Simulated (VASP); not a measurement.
# AgBr in VASP: further runs, part 2 of 2

VASP 6.6.1.

### 3 Single point, PBEsol, collinear spin, ferromagnetic start

INCAR

```
PREC = Accurate
ENCUT = 400
EDIFF = 1E-6
ISMEAR = 0
SIGMA = 0.05
LREAL = F
LASPH = T
NELM = 200
ALGO = Normal
ISIF = 2
LWAVE = F
LCHARG = F
ISPIN = 2
MAGMOM = 0.5 0.5
LORBIT = 11
LMAXMIX = 4
GGA = PS
NBANDS = 20
GGA_COMPAT = F
```

KPOINTS

```
regular mesh
0
Gamma
  1 1 13
```

POSCAR

```
AgBr
1.0
    9.0000000000      0.0000000000      0.0000000000
    0.0000000000      9.3000000000      0.0000000000
    0.0000000000      0.0000000000      4.8738838476
Ag Br
1 1
Direct
    0.5000000000      0.5000000000      0.0000000000
    0.5000000000      0.5000000000      0.5000000000
```

Potentials or basis: VASP PAW PBE potentials, release 64 (Ag, Br).

Launch:

```
> cat potpaw_PBE.64/Ag/POTCAR potpaw_PBE.64/Br/POTCAR > POTCAR
> mpirun -np 1 vasp_std > vasp.out
```

OUTCAR:

```text
PREC = Accurate
   ENCUT = 400
   EDIFF = 1E-6
   ISMEAR = 0
   LREAL = F
   LASPH = T
   NELM = 200
   ISIF = 2
   ISPIN = 2
   LORBIT = 11
   GGA = PS

 ion  position               nearest neighbor table
   1  0.500  0.500  0.000-   2 2.44   2 2.44
   2  0.500  0.500  0.500-   1 2.44   1 2.44

  LATTYP: Found a simple orthorhombic cell.
 ALAT       =     4.8738838476
 B/A-ratio  =     1.8465766279
 C/A-ratio  =     1.9081291821

  Lattice vectors:

 A1 = (   0.0000000000,   0.0000000000,   4.8738838476)
 A2 = (   9.0000000000,   0.0000000000,   0.0000000000)
 A3 = (   0.0000000000,   9.3000000000,   0.0000000000)

Analysis of symmetry for initial positions (statically):
=====================================================================
 Subroutine PRICEL returns:
 Original cell was already a primitive cell.

 Routine SETGRP: Setting up the symmetry group for a
 simple orthorhombic supercell.

[... 341 lines left out ...]
      2      -7.7674      1.00000
      3      -7.7228      1.00000
      4      -7.7228      1.00000
      5      -7.4996      1.00000
      6      -7.3997      1.00000
[... 150 lines left out ...]
     19       3.8347      0.00000
     20       3.8584      0.00000

------------------------ aborting loop because EDIFF is reached ----------------------------------------

  FORCE on cell =-STRESS in cart. coord.  units (eV):
  Direction    XX          YY          ZZ          XY          YZ          ZX
  --------------------------------------------------------------------------------------
  -------------------------------------------------------------------------------------
  Total       -0.0568864     -0.0568503     -0.1226629      0.0000000      0.0000000      0.0000000
  in kB       -0.2234181     -0.2232762     -0.4817518      0.0000000      0.0000000      0.0000000
  external PRESSURE =      -0.3094820 kB  Pullay stress =       0.0000000 kB

 VOLUME and BASIS-vectors are now :
 -----------------------------------------------------------------------------
  energy-cutoff  :      400.00
  volume of cell :      407.94
      direct lattice vectors                 reciprocal lattice vectors
     9.000000000  0.000000000  0.000000000     0.111111111  0.000000000  0.000000000
     0.000000000  9.300000000  0.000000000     0.000000000  0.107526882  0.000000000
     0.000000000  0.000000000  4.873883848     0.000000000  0.000000000  0.205175181

 POSITION                                       TOTAL-FORCE (eV/Angst)
 -----------------------------------------------------------------------------------
      4.50000      4.65000      0.00000         0.000000      0.000000      0.000000
      4.50000      4.65000      2.43694         0.000000      0.000000      0.000000
 -----------------------------------------------------------------------------------
    total drift:                                0.000000      0.000000     -0.000000

  FREE ENERGIE OF THE ION-ELECTRON SYSTEM (eV)
  ---------------------------------------------------
  free  energy   TOTEN  =        -4.9118888967 eV

  energy  without entropy=       -4.9118888967  energy(sigma->0) =       -4.91188890

 total charge

# of ion       s       p       d       tot
------------------------------------------
    1        0.309   0.173   9.320   9.803
    2        1.582   3.251   0.029   4.862
--------------------------------------------------
tot          1.891   3.424   9.350  14.665

 magnetization (x)

# of ion       s       p       d       tot
------------------------------------------
    1       -0.000  -0.000  -0.000  -0.000
    2        0.000  -0.000   0.000  -0.000
--------------------------------------------------
tot         -0.000  -0.000  -0.000  -0.000
```

stdout:

```text
POSCAR found type information on POSCAR AgBr
 POSCAR found :  2 types and       2 ions
 scaLAPACK will be used
 -----------------------------------------------------------------------------
|                                                                             |
|                                                                             |
|     You enforced a specific xc type in the INCAR file but a different       |
|     I HOPE YOU KNOW WHAT YOU ARE DOING!                                     |
|                                                                             |
 -----------------------------------------------------------------------------

 LDA part: xc-table for (Slater+PW92), standard interpolation
 POSCAR, INCAR and KPOINTS ok, starting setup
 FFT: planning ... GRIDC
 FFT: planning ... GRID_SOFT
 FFT: planning ... GRID
 WAVECAR not read
 entering main loop
```

Run time: 83 s. Hardware: 1 thread of Intel Xeon Platinum 8488C (Sapphire Rapids), shared host; peak memory 0.45 GiB.

What came out:

* Free energy: -4.9119 eV
* Band gap on the k mesh: 2.50 eV, indirect (least direct gap 3.66 eV)
* Net moment: 0.00 μB per cell
* Valence electrons inside the program's atomic spheres: Ag 9.80; Br 4.86

Levels at points of the mesh, in eV from the valence-band top:
Spin up:
| k point | band 5 | band 6 | band 7 | band 8 | band 9 | band 10 | band 11 | band 12 | band 13 | band 14 |
| --- | --- | --- | --- | --- | --- | --- | --- | --- | --- | --- |
| (0.00, 0.00, 0.00) | -2.15 | -2.05 | -2.05 | -1.16 | -1.16 | 2.50 | 6.01 | 6.40 | 6.46 | 7.02 |
Spin down:
| k point | band 5 | band 6 | band 7 | band 8 | band 9 | band 10 | band 11 | band 12 | band 13 | band 14 |
| --- | --- | --- | --- | --- | --- | --- | --- | --- | --- | --- |
| (0.00, 0.00, 0.00) | -2.15 | -2.05 | -2.05 | -1.16 | -1.16 | 2.50 | 6.02 | 6.40 | 6.46 | 7.03 |

Caveat: the PAW data sets were made with another functional, which shifts forces and pressure a little.
